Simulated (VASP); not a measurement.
A run of VASP 6.6.1:

The input INCAR:

```
SYSTEM = LiAl16O24
PREC     = Accurate       ! precision mode
ENCUT    = 520            ! plane-wave cutoff, eV
EDIFF    = 1E-7           ! SCF threshold, eV
ISMEAR   = -1             ! smearing method
SIGMA    = 0.01           ! smearing width, eV
LREAL    = Auto         
LASPH    = .TRUE.         ! aspherical terms in the spheres
NELM     = 80             ! most SCF steps
ALGO     = Normal         ! electronic algorithm
ISIF     = 2              ! what is computed and relaxed
LWAVE    = .FALSE.        ! write WAVECAR
LCHARG   = .FALSE.        ! write CHGCAR
GGA      = PE             ! functional
NBANDS   = 124            ! bands
NELECT   = 194.0
```

Contents of KPOINTS:

```
Automatic mesh
0
Gamma
  2 2 2
  0.5 0.5 0.5
```

POSCAR

```
LiAl16O24
1.0
    2.4039417600      1.3879164200      4.3742070900
   -4.8078835200      2.7758328500      8.7484141900
    0.0000000000     -5.5516656900      8.7484141900
Al O Li
16 24 1
Direct
    0.6433249500      0.3231726000      0.3274792700
    0.8508154100      0.4263657700      0.4274075200
    0.1447751800      0.0751762600      0.0744905500
    0.3498384900      0.1739615900      0.1796948500
    0.6418075700      0.3174719300      0.8195486700
    0.8313948600      0.4185090300      0.9175090500
    0.1456385000      0.0733604900      0.5742078600
    0.3515098900      0.1754592200      0.6755755400
    0.6449920400      0.8257948100      0.3258750200
    0.8508767100      0.9278833400      0.4272533800
    0.1651346000      0.5827072200      0.0839709300
    0.3546680900      0.6837772200      0.1819186200
    0.6466627700      0.8273018900      0.8217514900
    0.8517764400      0.9260419000      0.9269786900
    0.1456815800      0.5748925300      0.5740584400
    0.3532313600      0.6780657200      0.6739803600
    0.4421970900      0.0282695200      0.3761007300
    0.9425579000      0.1276307900      0.2774262500
    0.0626657500      0.3803629300      0.2160335400
    0.7446640900      0.2199943900      0.0256540900
    0.2476068000      0.2786406500      0.4718521300
    0.5720667700      0.4708735000      0.1214401600
    0.4429890000      0.0285193100      0.8759273400
    0.9439711800      0.1228779900      0.7769304400
    0.0463855700      0.3761123000      0.7190475000
    0.7487506200      0.2234675000      0.5269541000
    0.2348073100      0.2836771400      0.9695796800
    0.5485893000      0.4726957400      0.6260974000
    0.4479308900      0.5285661600      0.3753633400
    0.9501388900      0.6251305200      0.2824232600
    0.0525465500      0.8783629500      0.2245398700
    0.7616745800      0.7175759100      0.0319166000
    0.2477537800      0.7777930300      0.4745190800
    0.5535310800      0.9727227500      0.1255336400
    0.4244438900      0.5303616000      0.8800405300
    0.9338269400      0.6208780100      0.7854388700
    0.0539674000      0.8735972700      0.7240523000
    0.7488917300      0.7226307300      0.5296112900
    0.2518877000      0.7812261400      0.9758219200
    0.5543027800      0.9729998000      0.6253471000
    0.9981478100      0.5007010000      0.0006968700
```

Potentials or basis: VASP PAW PBE potentials, release 64 (Al, O, Li_sv).

The run is started by

```bash
$ cat potpaw_PBE.64/Al/POTCAR potpaw_PBE.64/O/POTCAR potpaw_PBE.64/Li_sv/POTCAR > POTCAR
$ mpirun -np 1 vasp_std > vasp.out
```

Hardware: 1 thread of AMD EPYC 7R43 64-Core Processor (Zen 3) (shared host).

Task: Estimate the wall time of this run.

Result: Run time: 8.9 min on 1 thread of AMD EPYC 7R43 64-Core Processor (Zen 3) (shared host), peak memory 0.54 GiB. Counts: scf iterations 17, k points 4.
